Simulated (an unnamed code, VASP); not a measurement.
Al2O3: VASP beside the unnamed code

Contents of INCAR:

```
  ALGO = Normal
  EDIFF = 1E-6
  ENCUT = 520
  ISIF = 2
  ISMEAR = 0
  LASPH = True
  LCHARG = True
  LELF = True
  LREAL = False
  LVHAR = True
  LWAVE = False
  NBANDS = 20
  NELM = 80
  PREC = Accurate
  SIGMA = 0.02
```

The input KPOINTS:

```
k-points
0
Gamma
  10 10 10
```

File POSCAR:

```
Al2O3
1.0
   -1.3995670000      1.8683110000      4.4019491000
    1.3995670000     -1.8683110000      4.4019491000
    1.3995670000      1.8683110000     -4.4019491000
Al O
2 3
Direct
    0.6554750000      0.6554750000      0.0000000000
    0.3445250000      0.3445250000      0.0000000000
    0.5000000000      0.0000000000      0.5000000000
    0.1963840000      0.6963840000      0.5000000000
    0.8036160000      0.3036160000      0.5000000000
```

Input for the unnamed code:

```yaml
crystal:
  lattice:
    - [-1.399567, 1.868311, 4.4019491]
    - [1.399567, -1.868311, 4.4019491]
    - [1.399567, 1.868311, -4.4019491]
  atoms:
    - { symbol: Al, position: [0.655475, 0.655475, 0.0] }
    - { symbol: Al, position: [0.344525, 0.344525, 0.0] }
    - { symbol: O, position: [0.5, 0.0, 0.5] }
    - { symbol: O, position: [0.196384, 0.696384, 0.5] }
    - { symbol: O, position: [0.803616, 0.303616, 0.5] }
basis:
  ecutwfc: 420
kpoints:
  mp_grid: { grid: [10, 10, 10] }
  band_path:
    path:
      - [[0.0, 0.0, 0.0], [0.5, 0.5, -0.5], [0.27527187, 0.72472813, -0.27527187]]
      - [[-0.27527187, 0.27527187, 0.27527187], [0.0, 0.0, 0.0], [0.29503481, -0.29503481, 0.29503481]]
      - [[0.70496519, 0.29503481, -0.29503481], [0.5, 0.5, -0.5]]
      - [[0.0, 0.0, 0.0], [0.0, 0.5, 0.0], [0.25, 0.25, 0.25], [0.5, 0.0, 0.0], [0.0, 0.0, 0.0], [0.0, 0.0, 0.5], [0.25, 0.25, 0.25]]
    npoints: 14
hamiltonian:
  xc: lda
scf:
  occupations: { method: gaussian, width: 0.02 }
  n_extra_bands: 12
output:
  forces: true
  stress: true
  eigenvalues: true
  populations: true
  dos: { projected: true, de: 0.02, nscf_kmesh: { grid: [15, 15, 15] } }
  bader: true
```

Alike in both runs: task single point; functional LDA; k mesh 10 × 10 × 10; occupations gaussian, width 0.02 eV; no spin polarisation.

|  | VASP | unnamed code |
| --- | --- | --- |
| version | VASP 6.6.1 | unnamed code |
| potentials or method | VASP PAW LDA potentials, release 64 (Al, O) | scalar-relativistic, plane waves, PAW |
| plane-wave cutoff (eV) | 520 | 420 |
| valence electrons in the cell | 24 | 24 |

|  | VASP | unnamed code | unnamed code less VASP |
| --- | --- | --- | --- |
| gap on the k mesh at the Fermi level (eV) | 5.13 | 5.13 | +0.003 |
| least direct gap on the mesh (eV) | 5.13 | 5.13 | +0.003 |
| pressure (GPa) | -10.6 | -11.2 | -0.66 |
| traceless stress, the component that is largest in VASP (GPa) | 0.34 | 0.36 | +0.029 |
| rms of the force components (eV/Å) | 0.096 | 0.111 | +0.0155 |

LDA's correlation is that of Perdew and Zunger in VASP and of Perdew and Wang (1992) in the unnamed code. Atom by atom the forces differ by 0.021 eV/Å (rms over components).

Cost of the runs:

|  | VASP | unnamed code |
| --- | --- | --- |
| wall time | not given | 54 s |
| run on | 1 core | 1 thread |
| processor | Intel Xeon Platinum 8259CL (Skylake/Cascade Lake) | Arm Neoverse V2 |
| launch command | `mpirun -np 1 vasp_std > vasp.out` | `dft run input.yaml --threads 1 --pin off --max-ram 3072MiB --backend cpu --events-out ev --progress --plain --runs-dir out` |

Each run was timed once on a shared host, so it is rough. A run may also have computed things that aren't shown. The unnamed code was a development build. These times show the scale of the cost.
